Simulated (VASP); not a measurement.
A run of VASP 6.6.1 is set up as follows.

The input POSCAR:

```
BeTe
1.0
    0.0786808171      2.8224457338      2.8224457338
    2.8224457338      0.0786808171      2.8224457338
    2.8224457338      2.8224457338      0.0786808171
Be Te
1 1
Direct
    0.0016841411      0.0016841411      0.0016841411
    0.2483158589      0.2483158589      0.2483158589
```

File INCAR.step1:

```
SYSTEM = BeTe
PREC     = Accurate       ! precision mode
ENCUT    = 520            ! plane-wave cutoff, eV
ISMEAR   = 0              ! smearing method
SIGMA    = 0.01           ! smearing width, eV
LREAL    = .False.        ! projectors in reciprocal space
LASPH    = .True.         ! aspherical terms in the spheres
NELM     = 150            ! most SCF steps
MAGMOM   = 0 0 0 0 0 0    ! initial moments
LSORBIT  = .True.         ! spin-orbit coupling
GGA_COMPAT= .False.      
NBANDS   = 20             ! bands
GGA      = PE             ! functional
ALGO     = Normal         ! electronic algorithm
EDIFF    = 1E-4           ! SCF threshold, eV
LWAVE    = .True.         ! write WAVECAR
LCHARG   = .False.        ! write CHGCAR
```

INCAR.step2

```
SYSTEM = BeTe
PREC     = Accurate       ! precision mode
ENCUT    = 520            ! plane-wave cutoff, eV
EDIFF    = 1E-6           ! SCF threshold, eV
ISMEAR   = 0              ! smearing method
SIGMA    = 0.01           ! smearing width, eV
LREAL    = .False.        ! projectors in reciprocal space
LASPH    = .True.         ! aspherical terms in the spheres
NELM     = 150            ! most SCF steps
ALGO     = Normal         ! electronic algorithm
ISIF     = 2              ! what is computed and relaxed
LWAVE    = .False.        ! write WAVECAR
LCHARG   = .True.         ! write CHGCAR
MAGMOM   = 0 0 0 0 0 0    ! initial moments
LORBIT   = 11             ! projections on sites
LSORBIT  = .True.         ! spin-orbit coupling
GGA_COMPAT= .False.      
LORBMOM  = .True.       
METAGGA  = R2SCAN         ! meta-GGA
LMIXTAU  = .True.       
LVHAR    = .True.       
NBANDS   = 20             ! bands
ISTART   = 1
```

KPOINTS

```
regular mesh
0
Gamma
  8 8 8
  0 0 0
```

Potentials or basis: VASP PAW PBE potentials, release 64 (Be, Te).

Run with:

```console
$ cat potpaw_PBE.64/Be/POTCAR potpaw_PBE.64/Te/POTCAR > POTCAR
$ cp INCAR.step1 INCAR
$ mpirun -np 1 vasp_ncl > vasp.out
$ cp INCAR.step2 INCAR
$ mpirun -np 1 vasp_ncl > vasp.out
```

Predict the largest force.

0.005 eV/Å.

What does it give for the pressure?

3.5 GPa.

Estimate the net moment.

0.00 μB per cell.

Forces in eV/Å, atoms in the order of the input:
```
Be   0.003  0.003  0.003
Te  -0.003 -0.003 -0.003
```

Caveat: the cell differs from its parent crystal (epitaxial 111 strain -3.0%); the cell stands under pressure; the PAW data sets were made with another functional, which shifts forces and pressure a little.

Run time: a run of the r2SCAN single point with spin-orbit coupling behind this (2 atoms in its input) took 14 min of wall time on one MPI rank of Intel Xeon Platinum 8488C (Sapphire Rapids). The host was shared, so the time is rough.
